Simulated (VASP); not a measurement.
**SrCl2: single point with PBE**

SrCl2:

```
Sr Cl
1.0
     0.00000    3.67759    3.41365
     3.46644    0.00000    3.41365
     3.46644    3.67759    0.00000
Sr Cl
1 2
Cartesian
  0.0000 0.0000 0.0000
  1.7332 1.8388 1.7068
  5.1997 5.5164 5.1205
```

This cell differs from its parent crystal: strain +e along x and -e along y -0.0300, strain +e along z and -e/2 along x and y -0.0300.

```json
{
  "Program": "VASP 6.6.1",
  "Task": "single point",
  "Functional": "PBE",
  "Potentials or basis": "VASP PAW PBE potentials, release 64 (Sr_sv, Cl)",
  "Cutoff": "520 eV",
  "k mesh": "6 × 6 × 6",
  "Occupations": "gaussian, width 0.05 eV",
  "Spin": "no spin polarisation",
  "Dipole correction": "no",
  "Further INCAR settings": "ALGO = Normal; EDIFF = 1e-06; NBANDS = 19"
}
```

The pressure is 0.2 GPa. The band gap on the k mesh is 4.90 eV (least direct gap 5.19 eV).

Stress tensor (GPa, compression positive):
```
 0.89  0.00  0.00
 0.00 -2.00  0.00
 0.00  0.00  1.70
```

Levels at points of the mesh, in eV from the valence-band top:
| k point | band 10 | band 11 | band 12 | band 13 | band 14 | band 15 |
| --- | --- | --- | --- | --- | --- | --- |
| (0.00, 0.00, 0.00) | -0.83 | -0.42 | -0.29 | 4.90 | 5.80 | 6.12 |
| (0.50, 0.00, 0.00) | -1.48 | -1.23 | -1.18 | 6.42 | 6.51 | 7.16 |
| (0.50, 0.50, 0.00) | -0.87 | -0.40 | 0.00 | 5.27 | 6.97 | 7.34 |
| (0.50, 0.00, 0.50) | -0.53 | -0.43 | -0.39 | 5.30 | 6.44 | 7.34 |
| (0.00, 0.50, 0.50) | -0.91 | -0.29 | -0.10 | 5.27 | 6.86 | 7.35 |

Run time: 2.2 min on 1 thread of Oxide Virtual Turin-like Processor, on a shared host, peak memory 0.23 GiB.

Caveat: the cell differs from its parent crystal (strain +e along x and -e along y -0.0300, strain +e along z and -e/2 along x and y -0.0300). A k mesh can miss the band edges.
